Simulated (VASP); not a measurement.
SnSe (NiAs type), 4 atoms in the cell. The structure is hexagonal, space group P6_3/mmc (No. 194). The conventional cell has a = 4.148 Å, b = 4.148 Å, c = 6.429 Å, α = 90.00°, β = 90.00°, γ = 120.00°. Within 3.8 Å of Sn (site symmetry -3m) lie 6 Se at 2.88 Å and 2 Sn at 3.21 Å. Se (site symmetry -6m2) has 6 Sn at 2.88 Å within 3.8 Å. 

| Item | Value |
| --- | --- |
| Program | VASP 6.6.1 |
| Task | relaxation of cell and atoms |
| Functional | PBE |
| Potentials or basis | VASP PAW PBE potentials, release 64 (Sn_d, Se) |
| Cutoff | 500 eV |
| k mesh | 10 × 10 × 6 |
| Occupations | fermi-dirac, width 0.1 eV |
| Spin | no spin polarisation |
| Target pressure | 10 GPa |
| Dipole correction | no |
| Second try | timeout |
| Further INCAR settings | ALGO = Normal; EDIFF = 1e-07; IBRION = 2; EDIFFG = -0.005; NSW = 60; ISIF = 3 |

Potentials or basis: VASP PAW PBE potentials, release 64 (Sn_d, Se).

Launch:

```sh
$ cat potpaw_PBE.64/Sn_d/POTCAR potpaw_PBE.64/Se/POTCAR > POTCAR
$ mpirun -np 8 vasp_std > vasp.out
```

Hardware: 8 MPI ranks on AMD EPYC 7R43 64-Core Processor (Zen 3), with other jobs on the host.

Task: How long does it take, and how much memory?

Result: It took 2.2 min on 8 MPI ranks on AMD EPYC 7R43 64-Core Processor (Zen 3), on a shared host, peak memory 0.29 GiB a rank. Counts: scf iterations 126, k points 56, ion steps 13.
